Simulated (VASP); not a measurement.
## AlAg: single point with LDA

Crystal: AlAg.

```
Al Ag
1.0
     2.92639    0.00000    0.00000
    -1.46319    2.53433    0.00000
     0.00000    0.00000    4.42760
Al Ag
1 1
Cartesian
  0.0273 -0.0731 2.2529
  1.5470 0.7229 0.0215
```

```yaml
Program: VASP 6.6.1
Task: single point
Functional: LDA
Potentials_or_basis: VASP PAW LDA potentials, release 64 (Al, Ag)
Cutoff: 520 eV
k_mesh: 7 × 7 × 4
Occupations: fermi-dirac, width 0.1 eV
Spin: no spin polarisation
```

| Property | Result |
| --- | --- |
| Pressure | -4.6 GPa |
| Largest force | 0.124 eV/Å |
| Band gap on the k mesh | zero (band 7 reaches 9.41 eV, above the bottom of band 8 at 8.21 eV) |

Forces in eV/Å, atoms in the order of the input:
```
Al   0.074 -0.058 -0.080
Ag  -0.074  0.058  0.080
```

Stress tensor (GPa, compression positive):
```
-3.19 -0.02 -0.05
-0.02 -3.22  0.04
-0.05  0.04 -7.33
```

Levels at points of the mesh, in eV from the Fermi level:
```
           k point  band 4  band 5  band 6  band 7  band 8  band 9  band 10  band 11
(0.00, 0.00, 0.00)   -5.66   -4.91   -4.87   -2.78    0.18   10.76    10.89    11.71
(0.00, 0.00, 0.50)   -5.67   -5.66   -4.94   -4.90    6.58    9.44    11.18    11.26
```

Wall time 63 s on 1 thread of Intel Xeon 8259CL, with other jobs on the host, peak memory 0.17 GiB.
